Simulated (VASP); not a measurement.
Set up this calculation in VASP 6.6.1, as the native input.

| Quantity | Value |
| --- | --- |
| Task | single point |
| Functional | PBE |
| Potentials or basis | VASP PAW PBE potentials, release 64 (Tb) |
| Cutoff | 520 eV |
| k mesh | 14 × 14 × 8 |
| Occupations | gaussian, width 0.05 eV |
| Spin | collinear spin, ferromagnetic start |
| Starting moments | [6.0, 6.0] μB |
| Dipole correction | no |
| Further INCAR settings | ALGO = Normal; EDIFF = 1e-06; NBANDS = 30 |

The structure of Tb lies in POSCAR:

```
Tb
1.0
    3.5900027656      0.0000000000      0.0000000000
   -1.7950013828      3.1090335947      0.0000000000
    0.0000000000      0.0000000000      5.7563848267
Tb
2
Direct
    0.3333333333      0.6666666667      0.7500000000
    0.6666666667      0.3333333333      0.2500000000
```

These files were run (other wordings do the same):

INCAR

```
PREC = Accurate
ENCUT = 520
EDIFF = 1E-6
ISMEAR = 0
SIGMA = 0.05
LREAL = F
LASPH = T
NELM = 150
ALGO = Normal
ISIF = 2
LWAVE = F
LCHARG = F
ISPIN = 2
MAGMOM = 6 6
LORBIT = 11
LMAXMIX = 6
GGA = PE
NBANDS = 30
```

KPOINTS

```
regular mesh
0
Gamma
  14 14 8
```

Potentials or basis: VASP PAW PBE potentials, release 64 (Tb).

Run with:

```console
$ cat potpaw_PBE.64/Tb/POTCAR > POTCAR
$ mpirun -np 1 vasp_std > vasp.out
```

Results of the run:

The pressure is 0.2 GPa. The net moment is 11.86 μB per cell and the site moments are Tb +5.71 μB. The valence electrons inside the program's atomic spheres are Tb 16.31.

Caveat: the magnetic or orbital state may not be the lowest.

Run time: 26 min on 1 thread of Intel(R) Xeon(R) Platinum 8559C (Emerald Rapids) (shared host), peak memory 0.48 GiB.
